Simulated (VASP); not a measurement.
# W3S in VASP: a series of runs

Runs on W3S. Level: PBE. Tasks: relaxation of the atoms.

Everything below comes from runs of VASP 6.6.1. Logs are shortened: lines on timing, memory, paths and dates and some standing lists are left out, and cuts for length are marked.

### 1 The cell of the first run

The cell holds a slab with vacuum, 4 atoms: a = 2.855 Å, b = 2.855 Å, c = 20.197 Å, α = 90.00°, β = 90.00°, γ = 120.00°.

### 2 Relaxation of the atoms, PBE

File INCAR:

```
PREC = Accurate
ENCUT = 520
EDIFF = 1E-6
ISMEAR = 0
SIGMA = 0.1
LREAL = F
LASPH = T
NELM = 60
ALGO = Normal
ISIF = 2
LWAVE = F
LCHARG = F
LDIPOL = T
IDIPOL = 3
DIPOL = 0.5 0.5 0.377
GGA = PE
IBRION = 2
NSW = 36
EDIFFG = -0.025
```

File KPOINTS:

```
regular mesh
0
Gamma
  9 9 1
```

File POSCAR:

```
W3S
1.0
    2.8547213223      0.0000000000      0.0000000000
   -1.4273606611      2.4722611858      0.0000000000
    0.0000000000      0.0000000000     20.1973423488
W S
3 1
Selective dynamics
Direct
    0.6666666667      0.3333333333      0.1980458583  F F F
    0.3333333333      0.6666666667      0.3143385345  F F F
    0.0000000000      0.0000000000      0.4306181575  F F F
    0.0000000000      0.0000000000      0.5633088825  F F T
```

Potentials or basis: VASP PAW PBE potentials, release 64 (W_sv, S).

Started as:

```
cat potpaw_PBE.64/W_sv/POTCAR potpaw_PBE.64/S/POTCAR > POTCAR
mpirun -np 1 vasp_std > vasp.out
```

OUTCAR:

```text
PREC = Accurate
   ENCUT = 520
   EDIFF = 1E-6
   ISMEAR = 0
   LREAL = F
   LASPH = T
   NELM = 60
   ISIF = 2
   GGA = PE
   IBRION = 2
   NSW = 36
   EDIFFG = -0.025

 ion  position               nearest neighbor table
   1  0.667  0.333  0.198-   2 2.87   2 2.87   2 2.87
   2  0.333  0.667  0.314-   3 2.87   3 2.87   3 2.87   1 2.87   1 2.87   1 2.87
   3  0.000  0.000  0.431-   4 2.68   2 2.87   2 2.87   2 2.87
   4  0.000  0.000  0.563-   3 2.68

  LATTYP: Found a hexagonal cell.
 ALAT       =     2.8547213223
 C/A-ratio  =     7.0750662038

  Lattice vectors:

 A1 = (   2.8547213223,   0.0000000000,   0.0000000000)
 A2 = (  -1.4273606611,   2.4722611858,   0.0000000000)
 A3 = (   0.0000000000,   0.0000000000,  20.1973423488)

Analysis of symmetry for initial positions (statically):
=====================================================================
 Subroutine PRICEL returns:
 Original cell was already a primitive cell.

 Routine SETGRP: Setting up the symmetry group for a
 hexagonal supercell.

 Subroutine GETGRP returns: Found  6 space group operations
 (whereof  6 operations were pure point group operations)
 out of a pool of 24 trial point group operations.

The static configuration has the point symmetry C_3v.

Analysis of symmetry for dynamics (positions and initial velocities):
=====================================================================
 Subroutine PRICEL returns:
 Original cell was already a primitive cell.

 Routine SETGRP: Setting up the symmetry group for a
 hexagonal supercell.

 Subroutine GETGRP returns: Found  6 space group operations
 (whereof  6 operations were pure point group operations)
 out of a pool of 24 trial point group operations.

The dynamic configuration has the point symmetry C_3v.

Analysis of constrained symmetry for selective dynamics:
=====================================================================
 Subroutine PRICEL returns:
 Original cell was already a primitive cell.

 Routine SETGRP: Setting up the symmetry group for a
 hexagonal supercell.

 Subroutine GETGRP returns: Found  6 space group operations
 (whereof  6 operations were pure point group operations)
 out of a pool of 24 trial point group operations.

The constrained configuration has the point symmetry C_3v.

 Subroutine INISYM returns: Found  6 space group operations
 (whereof  6 operations are pure point group operations),
 and found     1 'primitive' translations

----------------------------------------------------------------------------------------

                                     Primitive cell

  volume of cell :     142.5451

  direct lattice vectors                    reciprocal lattice vectors
     2.854721322  0.000000000  0.000000000     0.350296890  0.202244004  0.000000000
    -1.427360661  2.472261186  0.000000000     0.000000000  0.404488007  0.000000000
     0.000000000  0.000000000 20.197342349     0.000000000  0.000000000  0.049511465

  length of vectors
     2.854721322  2.854721322 20.197342349     0.404488007  0.404488007  0.049511465

  position of ions in fractional coordinates (direct lattice)
     0.666666667  0.333333333  0.198045858
     0.333333333  0.666666667  0.314338535
     0.000000000  0.000000000  0.430618157
     0.000000000  0.000000000  0.563308883

  ion indices of the primitive-cell ions
   primitive index   ion index
                 1           1
                 2           2
                 3           3
                 4           4

----------------------------------------------------------------------------------------

 KPOINTS: regular mesh

Automatic generation of k-mesh.
 Grid dimensions read from file:
 generate k-points for:    9    9    1
[... 35 lines left out ...]
   total plane-waves  NPLWV =  86400
   dimension x,y,z NGX =    24 NGY =   24 NGZ =  150
   dimension x,y,z NGXF=    48 NGYF=   48 NGZF=  300
   ions per type =               3   1
   NGX,Y,Z   is equivalent  to a cutoff of  13.98, 13.98, 12.35 a.u.
   NGXF,Y,Z  is equivalent  to a cutoff of  27.95, 27.95, 24.69 a.u.
 SYSTEM =  unknown system
   PREC   = accura    normal or accurate (medium, high low for compatibility)
   ISTART =      0    job   : 0-new  1-cont  2-samecut
   ICHARG =      2    charge: 1-file 2-atom 10-const
   ISPIN  =      1    spin polarized calculation?
   LNONCOLLINEAR =      F non collinear calculations
   LSORBIT =      F    spin-orbit coupling
   LASPH  =      T    aspherical Exc in radial PAW
   ENCUT  =  520.0 eV  38.22 Ry    6.18 a.u.   5.31  5.31 37.55*2*pi/ulx,y,z
   NELM   =     60;   NELMIN=  2; NELMDL= -5     # of ELM steps
   EDIFF  = 0.1E-05   stopping-criterion for ELM
   LREAL  =      F    real-space projection
   EDIFFG = -.3E-01   stopping-criterion for IOM
   NSW    =     36    number of steps for IOM
   IBRION =      2    ionic relax: 0-MD 1-quasi-New 2-CG
   NFREE  =      1    steps in history (QN), initial steepest desc. (CG)
   ISIF   =      2    stress and relaxation
   ISYM   =      2    0-nonsym 1-usesym 2-fastsym
   POTIM  = 0.5000    time-step for ionic-motion
   TEBEG  =    0.0;   TEEND  =   0.0 temperature during run
   PSTRESS=    0.0 pullay stress
   NELECT =      48.0000    total number of electrons
   NUPDOWN=      -1.0000    fix difference up-down
   EMIN   =  10.00;   EMAX   =-10.00  energy-range for DOS
   EFERMI =   0.00;   METHOD = LEGACY
   ISMEAR =     0;   SIGMA  =   0.10  broadening in eV -4-tet -1-fermi 0-gaus
   EFERMI_NEDOS =   21; number of points for ismear=-14 and -15
   IALGO  =     38    algorithm
   IMIX   =      4    mixing-type and parameters
     AMIX     =   0.40;   BMIX     =  1.00
     AMIX_MAG =   1.60;   BMIX_MAG =  1.00
  volume/ion in A,a.u.               =      35.64       240.49
  Fermi-wavevector in a.u.,A,eV,Ry     =   1.138950  2.152303 17.649559  1.297206
  Thomas-Fermi vector in A             =   2.275653
   LORBIT       =      0    0 simple, 1 ext, 2 COOP (PROOUT), +10 PAW based schemes
   GGA     = PE    functional components
   LHFCALC =     F    Hartree Fock is set to
   AEXX    =    0.0000 exact exchange contribution
   IVDW    =     0    specifies the selected vdW correction
   LEPSILON=     F    determine dielectric tensor
   LRPA    =     F    only Hartree local field effects (RPA)
 conjugate gradient relaxation of ions
 non-spin polarized calculation
 Gauss-broadening in eV      SIGMA  =   0.10
  energy-cutoff  :      520.00
  volume of cell :      142.55
 maximum number of plane-waves:      3867
 NGX is ok and might be reduce to    24
   NGX = 11   NGY = 11   NGZ = 75

--------------------------------------- Ionic step        1  -------------------------------------------

 number of electron      48.0000000 magnetization

 Free energy of the ion-electron system (eV)
  ---------------------------------------------------
  ext. energy  EPLUGINS =         0.00000000
  ---------------------------------------------------
  free energy    TOTEN  =       -39.11462856 eV

  energy without entropy =      -39.08124746  energy(sigma->0) =      -39.09793801

------------------------ aborting loop because EDIFF is reached ----------------------------------------

  FORCE on cell =-STRESS in cart. coord.  units (eV):
  Direction    XX          YY          ZZ          XY          YZ          ZX
  --------------------------------------------------------------------------------------
  -------------------------------------------------------------------------------------
  Total       -6.5607068     -6.5607068     -3.0724730     -0.0000000      0.0000000      0.0000000
  in kB      -73.7409813    -73.7409813    -34.5339588     -0.0000000      0.0000000      0.0000000
  external PRESSURE =     -60.6719738 kB  Pullay stress =       0.0000000 kB
[... 171 lines left out ...]
  FREE ENERGIE OF THE ION-ELECTRON SYSTEM (eV)
  ---------------------------------------------------
  free  energy   TOTEN  =       -39.4541066178 eV

  energy  without entropy=      -39.4258938195  energy(sigma->0) =      -39.44000022

 dipolmoment           0.000000      0.000000     -0.051634 electrons x Angstroem

--------------------------------------- Ionic step        6  -------------------------------------------

 number of electron      48.0000001 magnetization

------------------------ aborting loop because EDIFF is reached ----------------------------------------

 vacuum level on the upper side and lower side of the slab       (xc-potential included)         0.091        -0.108

  FORCE on cell =-STRESS in cart. coord.  units (eV):
  Direction    XX          YY          ZZ          XY          YZ          ZX
  --------------------------------------------------------------------------------------
  -------------------------------------------------------------------------------------
  Total       -3.4102213     -3.4102213      0.8895176     -0.0000000      0.0000000     -0.0000000
  in kB      -38.3301788    -38.3301788      9.9979932     -0.0000000      0.0000000     -0.0000000
  external PRESSURE =     -22.2207881 kB  Pullay stress =       0.0000000 kB
[... 101 lines left out ...]
--------------------------------------- Ionic step        9  -------------------------------------------

 number of electron      48.0000001 magnetization

 dipolmoment           0.000000      0.000000      0.009272 electrons x Angstroem

 Free energy of the ion-electron system (eV)
  ---------------------------------------------------
  ext. energy  EPLUGINS =         0.00000000
  ---------------------------------------------------
  free energy    TOTEN  =       -39.47054771 eV

  energy without entropy =      -39.44511438  energy(sigma->0) =      -39.45783104

 E-fermi :   1.6982     XC(G=0):  -6.7652

 val. band max:        1.6856585221   @ k =   0.0000   0.0000   0.0000
 cond. band min:       1.7042930095   @ k =   0.1111   0.0000   0.0000
 fundamental gap:      0.0186344873
 Fermi energy:         1.6982056465

 k-point     1 :       0.0000    0.0000    0.0000
  band No.  band energies     occupation
      1     -72.0995      2.00000
      2     -72.0822      2.00000
      3     -71.9867      2.00000
      4     -36.7458      2.00000
      5     -36.4336      2.00000
      6     -35.9689      2.00000
[... 361 lines left out ...]
     27       3.1853      0.00000
     28       3.3544      0.00000

------------------------ aborting loop because EDIFF is reached ----------------------------------------

 vacuum level on the upper side and lower side of the slab       (xc-potential included)        -0.057        -0.340

  FORCE on cell =-STRESS in cart. coord.  units (eV):
  Direction    XX          YY          ZZ          XY          YZ          ZX
  --------------------------------------------------------------------------------------
  -------------------------------------------------------------------------------------
  Total       -3.6478733     -3.6478733      0.0285600     -0.0000000      0.0000000     -0.0000000
  in kB      -41.0013380    -41.0013380      0.3210080     -0.0000000      0.0000000     -0.0000000
  external PRESSURE =     -27.2272226 kB  Pullay stress =       0.0000000 kB
[... 19 lines left out ...]
  FREE ENERGIE OF THE ION-ELECTRON SYSTEM (eV)
  ---------------------------------------------------
  free  energy   TOTEN  =       -39.4705477052 eV

  energy  without entropy=      -39.4451143810  energy(sigma->0) =      -39.45783104

 reached required accuracy - stopping structural energy minimisation

 vacuum level on the upper side and lower side of the slab         6.854         6.561
```

Wall time 4.4 min (1 thread of Intel Xeon 6975P-C (Granite Rapids), shared host); peak memory 0.3 GiB.

What came out:

```yaml
Free_energy: -39.4705 eV
Energy_gained_by_relaxing: 89.0 meV/atom
Ionic_steps: 9
Band_gap_on_the_k_mesh: zero (bands 24 and 25 overlap by 0.85 eV)
```

The path:
```csv
step,energy change (eV),largest force on free atoms (eV/Å),pressure (GPa)
1,0.0000,1.3565,-6.07
2,-0.0857,1.2592,-5.71
3,-0.2984,0.8374,-4.19
4,0.1368,4.7413,3.85
5,-0.3395,0.5257,-3.54
6,-0.3506,0.3479,-2.22
7,-0.3558,0.0497,-2.79
8,-0.3559,0.0321,-2.68
9,-0.3559,0.0015,-2.72
```

Final structure:
```cif
data_structure
_symmetry_space_group_name_H-M 'P 1'
_symmetry_Int_Tables_number 1
_cell_length_a 2.8547
_cell_length_b 2.8547
_cell_length_c 20.1973
_cell_angle_alpha 90.000
_cell_angle_beta 90.000
_cell_angle_gamma 120.000
_cell_volume 142.55
loop_
_atom_site_label
_atom_site_type_symbol
_atom_site_fract_x
_atom_site_fract_y
_atom_site_fract_z
_atom_site_occupancy
W1 W 0.66667 0.33333 0.19805 1
W2 W 0.33333 0.66667 0.31434 1
W3 W 0.00000 0.00000 0.43062 1
S1 S 0.00000 0.00000 0.54454 1
```

Caveat: spin-orbit coupling is left out, which moves the levels of the heavy elements.

### 3 Relaxation of the atoms, PBE

File INCAR:

```
SYSTEM = W3S
PREC     = Accurate       ! precision mode
ENCUT    = 520            ! plane-wave cutoff, eV
EDIFF    = 1E-6           ! SCF threshold, eV
ISMEAR   = 0              ! smearing method
SIGMA    = 0.1            ! smearing width, eV
LREAL    = .FALSE.        ! projectors in reciprocal space
LASPH    = .TRUE.         ! aspherical terms in the spheres
NELM     = 60             ! most SCF steps
ALGO     = Normal         ! electronic algorithm
ISIF     = 2              ! what is computed and relaxed
LWAVE    = .FALSE.        ! write WAVECAR
LCHARG   = .FALSE.        ! write CHGCAR
LDIPOL   = .TRUE.       
IDIPOL   = 3            
DIPOL    = 0.5 0.5 0.364
GGA      = PE             ! functional
IBRION   = 2              ! ionic algorithm
NSW      = 36             ! ionic steps
EDIFFG   = -0.025         ! ionic threshold
```

File KPOINTS:

```
regular mesh
0
G
  9 9 1
  0 0 0
```

POSCAR: that of step 2 with these lines changed.

```diff
@@ -12,2 +12,2 @@
     0.0000000000      0.0000000000      0.4306181575  F F F
-    0.0000000000      0.0000000000      0.5633088825  F F T
+    0.3333333333      0.6666666667      0.5137782057  F F T
```

Potentials or basis: VASP PAW PBE potentials, release 64 (W_sv, S).

Started as:

```
cat potpaw_PBE.64/W_sv/POTCAR potpaw_PBE.64/S/POTCAR > POTCAR
mpirun -np 1 vasp_std > vasp.out
```

Wall time 93 s (1 thread of Intel Xeon 6975P-C (Granite Rapids), shared host); peak memory 0.3 GiB.

The run converged. Its results:

- Free energy: -41.2689 eV
- Energy gained by relaxing: 2.3 meV/atom
- Ionic steps: 3
- Band gap on the k mesh: zero (bands 24 and 25 overlap by 0.46 eV)

The path:
| step | energy change (eV) | largest force on free atoms (eV/Å) | pressure (GPa) |
| --- | --- | --- | --- |
| 1 | 0.0000 | 0.5996 | 2.33 |
| 2 | -0.0090 | 0.0361 | 1.66 |
| 3 | -0.0091 | 0.0000 | 1.62 |

Final structure:
```
W S
1.0
     2.85472    0.00000    0.00000
    -1.42736    2.47226    0.00000
     0.00000    0.00000   20.19734
W S
3 1
Direct
  0.66667 0.33333 0.19805
  0.33333 0.66667 0.31434
  0.00000 0.00000 0.43062
  0.33333 0.66667 0.51531
```

Levels at points of the mesh, in eV from the Fermi level:
| k point | band 22 | band 23 | band 24 | band 25 | band 26 | band 27 |
| --- | --- | --- | --- | --- | --- | --- |
| (0.00, 0.00, 0.00) | -0.44 | -0.44 | -0.09 | -0.09 | 0.17 | 0.87 |

Caveat: spin-orbit coupling is left out, which moves the levels of the heavy elements.
